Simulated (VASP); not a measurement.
Input of a VASP 6.6.1 run:

POSCAR

```
Au
1.0
    0.0000000000      2.0613783739      2.0613783739
    2.0613783739      0.0000000000      2.0613783739
    2.0613783739      2.0613783739      0.0000000000
Au
1
Direct
    0.0000000000      0.0000000000      0.0000000000
```

File INCAR.step1:

```
PREC = Accurate
ENCUT = 550
ISMEAR = -1
SIGMA = 0.1
LREAL = F
LASPH = T
NELM = 120
NBANDS = 12
GGA = PE
ALGO = Normal
EDIFF = 1E-5
LWAVE = T
LCHARG = F
GGA_COMPAT = F
```

File INCAR.step2:

```
PREC = Accurate
ENCUT = 550
EDIFF = 1E-6
ISMEAR = -1
SIGMA = 0.1
LREAL = F
LASPH = T
NELM = 120
ALGO = Normal
ISIF = 2
LWAVE = F
LCHARG = F
METAGGA = R2SCAN
LMIXTAU = T
NBANDS = 12
ISTART = 1
GGA_COMPAT = F
```

KPOINTS

```
Automatic mesh
0
Gamma
  9 9 9
```

Potentials or basis: VASP PAW PBE potentials, release 64 (Au).

The run is started by

```bash
$ cat potpaw_PBE.64/Au/POTCAR > POTCAR
$ cp INCAR.step1 INCAR
$ mpirun -np 1 vasp_std > vasp.out
$ cp INCAR.step2 INCAR
$ mpirun -np 1 vasp_std > vasp.out
```

(1) Predict the pressure.

(2) What does it give for the band gap on the k mesh?

Answers

(1) 0.3 GPa.

(2) zero (an odd number of electrons rules out a gap without spin polarisation).

Caveat: the PAW data sets were made with another functional, which shifts forces and pressure a little; spin-orbit coupling is left out, which moves the levels of the heavy elements.

The r2SCAN single point behind this took 19 s of wall time on one MPI rank of Intel Xeon 8481C. The host was shared, so the time is rough.
